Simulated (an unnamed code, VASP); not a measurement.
## HgSe: VASP beside the unnamed code

INCAR

```
PREC = Accurate ; ENCUT = 500
EDIFF = 1E-7 ; ISMEAR = -1
SIGMA = 0.05 ; LREAL = F
LASPH = T ; NELM = 120
ALGO = Normal ; ISIF = 3
LWAVE = F ; LCHARG = F
GGA = RE ; IVDW = 13
IBRION = 2 ; NSW = 80
EDIFFG = -0.02 ; GGA_COMPAT = F
NELMIN = 4
```

File KPOINTS:

```
regular mesh
0
Gamma
  8 8 8
```

The input POSCAR:

```
HgSe
1.0
    0.0000000000      3.0390000000      3.0390000000
    3.0390000000      0.0000000000      3.0390000000
    3.0390000000      3.0390000000      0.0000000000
Hg Se
1 1
Direct
    0.0000000000      0.0000000000      0.0000000000
    0.7500000000      0.7500000000      0.7500000000
```

The input input.yaml:

```yaml
crystal:
  lattice:
    - [0.0, 3.039, 3.039]
    - [3.039, 0.0, 3.039]
    - [3.039, 3.039, 0.0]
  atoms:
    - { symbol: Hg, position: [0.0, 0.0, 0.0] }
    - { symbol: Se, position: [0.75, 0.75, 0.75] }
kpoints:
  mp_grid: { grid: [8, 8, 8] }
scf:
  occupations: { method: fermi_dirac, width: 0.05 }
hamiltonian:
  xc: revpbe
  dispersion: d4
  pseudopotentials: { kind: all_electron, lapw: { basis_error: 0.001 } }
output:
  forces: true
  stress: true
relax:
  f_tol: 0.02
  max_steps: 60
  cell: {}
```

Alike in both runs: task relaxation of cell and atoms; functional revPBE; dispersion D4; k mesh 8 × 8 × 8; occupations fermi-dirac, width 0.05 eV; no spin polarisation.

```csv
,VASP,unnamed code
version,VASP 6.6.1,unnamed code
potentials or method,"VASP PAW PBE potentials, release 64 (Hg, Se), cutoff 500 eV","all-electron LAPW, scalar-relativistic"
```

The unnamed code gave:

```
relaxed volume (Å³/atom)                                     : 29.33
relaxed cell length with the largest relative difference (Å) : 4.362
```

Which values does VASP return?

Relaxed volume (Å³/atom): 29.48; relaxed cell length with the largest relative difference (Å): 4.369.

VASP's potentials were made for PBE, not for revPBE. The unnamed code ran all-electron here, and VASP with PAW potentials.

Neither program's run includes spin-orbit coupling.

Time and hardware:

|  | VASP | unnamed code |
| --- | --- | --- |
| wall time | not given | 68 s |
| run on | 1 core | 1 thread |
| processor | Intel Xeon Platinum 8259CL (Skylake/Cascade Lake) | Arm Neoverse V1 |
| launch command | `mpirun -np 1 vasp_std > vasp.out` | `dft run input.yaml --threads 1 --pin off --max-ram 3072MiB --backend cpu --events-out ev --progress --plain --runs-dir out` |

Each time is that of a single run on a shared host, so it is rough. The unnamed code's time covers its whole relaxation, of 5 steps. The unnamed code was a development build.
